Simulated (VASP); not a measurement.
Write the native input for VASP 6.6.1 that does the following.

* Task: single point
* Functional: r2SCAN
* Potentials or basis: VASP PAW PBE potentials, release 64 (Ta_pv, W_sv)
* Cutoff: 520 eV
* k mesh: 6 × 6 × 6
* Occupations: gaussian, width 0.1685 eV
* Spin: no spin polarisation
* Dipole correction: no
* Further INCAR settings: ALGO = Normal; EDIFF = 1e-06; NBANDS = 66

Crystal: Ta5W4.

```
Ta W
1.0
     0.00000    0.00000    3.30897
     4.72645   -4.72645    1.65448
     4.72645    4.72645   -1.65448
Ta W
5 4
Direct
  0.00000 0.00000 0.00000
  0.36820 0.93680 0.67320
  0.30500 0.32680 0.93680
  0.63180 0.06320 0.32680
  0.69500 0.67320 0.06320
  0.28400 0.76780 0.33580
  0.05180 0.66420 0.76780
  0.71600 0.23220 0.66420
  0.94820 0.33580 0.23220
```

These files were run (other wordings do the same):

POSCAR

```
Ta5W4
1.0
    0.0000000000      0.0000000000      3.3089710000
    4.7264470000     -4.7264470000      1.6544850000
    4.7264470000      4.7264470000     -1.6544850000
Ta W
5 4
Direct
    0.0000000000      0.0000000000      0.0000000000
    0.3682000000      0.9368000000      0.6732000000
    0.3050000000      0.3268000000      0.9368000000
    0.6318000000      0.0632000000      0.3268000000
    0.6950000000      0.6732000000      0.0632000000
    0.2840000000      0.7678000000      0.3358000000
    0.0518000000      0.6642000000      0.7678000000
    0.7160000000      0.2322000000      0.6642000000
    0.9482000000      0.3358000000      0.2322000000
```

INCAR.step1

```
ALGO = Normal ; EDIFF = 1E-4
ENCUT = 520 ; GGA = PE
ISMEAR = 0 ; LASPH = True
LCHARG = False ; LREAL = False
LWAVE = True ; NBANDS = 66
NELM = 80 ; PREC = Accurate
SIGMA = 0.1685
```

INCAR.step2

```
ALGO = Normal ; EDIFF = 1E-6
ENCUT = 520 ; ISIF = 2
ISMEAR = 0 ; ISTART = 1
LASPH = True ; LCHARG = False
LMIXTAU = True ; LREAL = False
LWAVE = False ; METAGGA = R2SCAN
NBANDS = 66 ; NELM = 80
PREC = Accurate ; SIGMA = 0.1685
```

KPOINTS

```
k-points
0
Gamma
  6 6 6
```

Potentials or basis: VASP PAW PBE potentials, release 64 (Ta_pv, W_sv).

The run is started by

```sh
$ cat potpaw_PBE.64/Ta_pv/POTCAR potpaw_PBE.64/W_sv/POTCAR > POTCAR
$ cp INCAR.step1 INCAR
$ mpirun -np 1 vasp_std > vasp.out
$ cp INCAR.step2 INCAR
$ mpirun -np 1 vasp_std > vasp.out
```

Results of the run:

- Pressure: 41.1 GPa
- Largest force: 4.344 eV/Å
- Band gap on the k mesh: zero (an odd number of electrons rules out a gap without spin polarisation)

Caveat: the stress differs along the axes, from 31 to 46 GPa; the PAW data sets were made with another functional, which shifts forces and pressure a little; spin-orbit coupling is left out, which moves the levels of the heavy elements.

It took 24 min on 1 thread of Intel Xeon 8259CL, on a shared host, peak memory 0.47 GiB.
